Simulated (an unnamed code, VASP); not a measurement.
**One calculation of CdTe, two programs**

File POSCAR:

```
CdTe
1.0
    0.0000000000      3.1487569115      3.1487569115
    3.1487569115      0.0000000000      3.1487569115
    3.1487569115      3.1487569115      0.0000000000
Cd Te
1 1
Direct
    0.0000000000      0.0000000000      0.0000000000
    0.2500000000      0.2500000000      0.2500000000
```

Contents of INCAR.step1:

```
SYSTEM = CdTe
PREC = Accurate
ENCUT = 520
ISMEAR = -1
SIGMA = 0.02
LREAL = .FALSE.
LASPH = .TRUE.
NELM = 150
MAGMOM = 0 0 0 0 0 0
LSORBIT = .TRUE.
GGA_COMPAT = .FALSE.
NBANDS = 30
GGA = PE
ALGO = Normal
EDIFF = 1E-4
LWAVE = .TRUE.
LCHARG = .FALSE.
```

Contents of INCAR.step2:

```
SYSTEM = CdTe
PREC = Accurate
ENCUT = 520
EDIFF = 1E-7
ISMEAR = -1
SIGMA = 0.02
LREAL = .FALSE.
LASPH = .TRUE.
NELM = 150
ALGO = Normal
ISIF = 2
LWAVE = .FALSE.
LCHARG = .FALSE.
MAGMOM = 0 0 0 0 0 0
LORBIT = 11
LSORBIT = .TRUE.
GGA_COMPAT = .FALSE.
LORBMOM = .TRUE.
METAGGA = R2SCAN
LMIXTAU = .TRUE.
NBANDS = 30
ISTART = 1
```

Contents of KPOINTS:

```
Automatic mesh
0
G
  6 6 6
  0 0 0
```

Input for the unnamed code:

```yaml
crystal:
  lattice:
    - [0.0, 3.1487569115, 3.1487569115]
    - [3.1487569115, 0.0, 3.1487569115]
    - [3.1487569115, 3.1487569115, 0.0]
  atoms:
    - { symbol: Cd, position: [0.0, 0.0, 0.0] }
    - { symbol: Te, position: [0.25, 0.25, 0.25] }
kpoints:
  mp_grid: { grid: [6, 6, 6] }
  band_path:
    path:
      - [0.0, 0.0, 0.0]
      - [-0.5, -0.5, 0.0]
      - [-0.375, -0.375, 0.25]
      - [-0.375, 0.0, 0.375]
      - [0.0, 0.0, 0.5]
      - [-0.5, -0.25, 0.25]
    npoints: 1
hamiltonian:
  xc: r2scan
scf:
  occupations: { method: fermi_dirac, width: 0.02 }
  n_extra_bands: 8
magnetization:
  noncollinear: true
  spin_orbit: true
output:
  forces: true
  stress: true
  eigenvalues: true
```

Change from the starting cell: hydrostatic strain -4.0%.

Alike in both runs: task single point; functional r2SCAN; k mesh 6 × 6 × 6; occupations fermi-dirac, width 0.02 eV; non-collinear spin, spin-orbit coupling.

|  | VASP | unnamed code |
| --- | --- | --- |
| version | VASP 6.6.1 | unnamed code |
| potentials or method | VASP PAW PBE potentials, release 64 (Cd, Te) | plane waves, PAW |
| plane-wave cutoff (eV) | 520 | 500 |
| valence electrons in the cell | 18 | 36 |

The unnamed code gave:

- pressure (GPa): 6.5

Question: What did VASP give for the same quantities?

Answer: Pressure (GPa): 6.7.

VASP's potentials were made for PBE, not for r2SCAN. With one functional, cell and mesh, what is left measures potentials, basis and numerics. VASP's potentials hold 18 valence electrons a cell and the unnamed code's 36, so a difference there can come from the potentials and not from the codes.

Time and hardware:

|  | unnamed code | VASP |
| --- | --- | --- |
| wall time | 6.6 s | not given |
| run on | 2 threads | 1 core |
| processor | AMD EPYC 7R13 (Zen 3) | Intel Xeon Platinum 8375C (Ice Lake) |
| GPUs | 1 NVIDIA H100 GPU | none |
| launch command | not recorded | `mpirun -np 1 vasp_ncl > vasp.out` |

Each run was timed once on a host shared with other jobs, which can slow it. A run may also have computed things that aren't shown. The unnamed code was a development build. These times show the scale of the cost.
